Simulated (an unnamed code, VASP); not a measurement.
**Hg2Ru2O7 in VASP and in the unnamed code**

INCAR

```
SYSTEM = Hg2Ru2O7
ALGO = Normal
EDIFF = 1E-6
EDIFFG = -0.01
ENCUT = 600
GGA = PE
IBRION = 2
ISIF = 3
ISMEAR = -1
LASPH = .TRUE.
LCHARG = .FALSE.
LREAL = Auto
LUSENCCL = .FALSE.
LWAVE = .FALSE.
NELM = 80
NSW = 80
PREC = Accurate
SIGMA = 0.1
```

Contents of KPOINTS:

```
k-points
0
G
  6 6 6
  0 0 0
```

POSCAR

```
Hg2Ru2O7
1.0
    0.0000000000      5.1005450000      5.1005450000
    5.1005450000      0.0000000000      5.1005450000
    5.1005450000      5.1005450000      0.0000000000
Hg Ru O
4 4 14
Direct
    0.1250000000      0.1250000000      0.1250000000
    0.6250000000      0.1250000000      0.1250000000
    0.1250000000      0.1250000000      0.6250000000
    0.1250000000      0.6250000000      0.1250000000
    0.6250000000      0.6250000000      0.6250000000
    0.1250000000      0.6250000000      0.6250000000
    0.6250000000      0.6250000000      0.1250000000
    0.6250000000      0.1250000000      0.6250000000
    0.5580000000      0.9420000000      0.9420000000
    0.6920000000      0.3080000000      0.6920000000
    0.9420000000      0.5580000000      0.5580000000
    0.3080000000      0.6920000000      0.3080000000
    0.9420000000      0.5580000000      0.9420000000
    0.6920000000      0.6920000000      0.3080000000
    0.5580000000      0.9420000000      0.5580000000
    0.3080000000      0.3080000000      0.6920000000
    0.6920000000      0.3080000000      0.3080000000
    0.9420000000      0.9420000000      0.5580000000
    0.3080000000      0.6920000000      0.6920000000
    0.5580000000      0.5580000000      0.9420000000
    0.0000000000      0.0000000000      0.0000000000
    0.2500000000      0.2500000000      0.2500000000
```

Input for the unnamed code:

```yaml
crystal:
  lattice:
    - [0.0, 5.100545, 5.100545]
    - [5.100545, 0.0, 5.100545]
    - [5.100545, 5.100545, 0.0]
  atoms:
    - { symbol: Hg, position: [0.125, 0.125, 0.125] }
    - { symbol: Hg, position: [0.625, 0.125, 0.125] }
    - { symbol: Hg, position: [0.125, 0.125, 0.625] }
    - { symbol: Hg, position: [0.125, 0.625, 0.125] }
    - { symbol: Ru, position: [0.625, 0.625, 0.625] }
    - { symbol: Ru, position: [0.125, 0.625, 0.625] }
    - { symbol: Ru, position: [0.625, 0.625, 0.125] }
    - { symbol: Ru, position: [0.625, 0.125, 0.625] }
    - { symbol: O, position: [0.558, 0.942, 0.942] }
    - { symbol: O, position: [0.692, 0.308, 0.692] }
    - { symbol: O, position: [0.942, 0.558, 0.558] }
    - { symbol: O, position: [0.308, 0.692, 0.308] }
    - { symbol: O, position: [0.942, 0.558, 0.942] }
    - { symbol: O, position: [0.692, 0.692, 0.308] }
    - { symbol: O, position: [0.558, 0.942, 0.558] }
    - { symbol: O, position: [0.308, 0.308, 0.692] }
    - { symbol: O, position: [0.692, 0.308, 0.308] }
    - { symbol: O, position: [0.942, 0.942, 0.558] }
    - { symbol: O, position: [0.308, 0.692, 0.692] }
    - { symbol: O, position: [0.558, 0.558, 0.942] }
    - { symbol: O, position: [0.0, 0.0, 0.0] }
    - { symbol: O, position: [0.25, 0.25, 0.25] }
  symmetry: { tolerance: 0.0003 }
hamiltonian:
  xc: pbe
  pseudopotentials: { kind: paw, paw: { folder: soft_1 } }
basis:
  ecutwfc: 420
magnetization:
  spin_polarized: false
scf:
  occupations: { method: fermi_dirac, width: 0.1 }
kpoints:
  mp_grid: { grid: [6, 6, 6], shift: [0, 0, 0] }
output:
  forces: true
  stress: true
  eigenvalues: true
relax:
  max_steps: 60
  cell: {}
```

Alike in both runs: task relaxation of cell and atoms; functional PBE; k mesh 6 × 6 × 6; occupations fermi-dirac, width 0.1 eV; no spin polarisation.

|  | VASP | unnamed code |
| --- | --- | --- |
| version | VASP 6.6.1 | unnamed code |
| potentials or method | VASP PAW PBE potentials, release 64 (Hg, Ru_pv, O) | PAW plane waves |
| plane-wave cutoff (eV) | 600 | 420 |
| valence electrons in the cell | 188 | 228 |

```csv
,VASP,unnamed code,unnamed code less VASP
"gap on the k mesh at the Fermi level, each at its own relaxed structure (eV)",none,none,-
relaxed volume (Å³/atom),12.48,12.44,-0.039
relaxed length of the cell vector where the two differ most in proportion (Å),7.295,7.287,-0.0077
```

A gap of «none» marks a metal or a gap that the smearing closes. VASP's potentials hold 188 valence electrons a cell and the unnamed code's 228, so a difference there can come from the potentials and not from the codes.

Spin-orbit coupling is off throughout.

Run times:

- unnamed code: 41 s of wall time on 6 threads of an Intel Xeon Platinum 8488C (Sapphire Rapids), started by `dft run input.yaml --threads 6 --pin off --max-ram 14336MiB --backend cpu --events-out ev --progress --plain --runs-dir out`.

Each time is that of a single run on a host shared with other jobs, which can slow it. The unnamed code's time covers its whole relaxation, of 7 steps. The unnamed code was a development build.
